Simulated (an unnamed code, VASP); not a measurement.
B3Pd: VASP beside the unnamed code

```
CELL_PARAMETERS angstrom
3.47601 0.00000 0.00000
-1.73800 3.01031 0.00000
0.00000 0.00000 3.84913
ATOMIC_POSITIONS crystal
B 0.33333 0.66667 0.50000
B 0.66667 0.33333 0.50000
B 0.00000 0.00000 0.00000
Pd 0.00000 0.00000 0.50000
```

Alike in both runs: task relaxation of cell and atoms; functional PBE; k mesh 6 × 6 × 5; occupations gaussian, width 0.2 eV; no spin polarisation.

|  | VASP | unnamed code |
| --- | --- | --- |
| version | VASP 6.6.1 | unnamed code |
| potentials or method | VASP PAW PBE potentials, release 64 (B, Pd) | scalar-relativistic, plane waves, PAW |
| plane-wave cutoff (eV) | 500 | 420 |
| valence electrons in the cell | 19 | 27 |

VASP gave:

- gap on the k mesh at the Fermi level, each at its own relaxed structure (eV): none
- relaxed volume (Å³/atom): 12.36
- relaxed length of the cell vector where the two differ most in proportion (Å): 4.159

Problem. Estimate the unnamed code's values.

Solution. gap on the k mesh at the Fermi level, each at its own relaxed structure (eV): none; relaxed volume (Å³/atom): 12.34; relaxed length of the cell vector where the two differ most in proportion (Å): 4.156.

A gap of «none» marks a metal or a gap that the smearing closes. VASP's potentials hold 19 valence electrons a cell and the unnamed code's 27, so a difference there can come from the potentials and not from the codes.

Noted on VASP's run: the volume moved by over 15 %.

Time and hardware:

|  | VASP | unnamed code |
| --- | --- | --- |
| wall time | not given | 6.2 s |
| run on | 1 core | 1 thread |
| processor | Intel Xeon 8259CL | Arm Neoverse V2 |
| launch command | `mpirun -np 1 vasp_std > vasp.out` | `dft run input.yaml --threads 1 --pin off --max-ram 2560MiB --backend cpu --events-out ev --progress --plain --runs-dir out` |

Each run was timed once on a host shared with other jobs, which can slow it. The unnamed code's time covers its whole relaxation, of 5 steps. The unnamed code was a development build. These times show the scale of the cost.
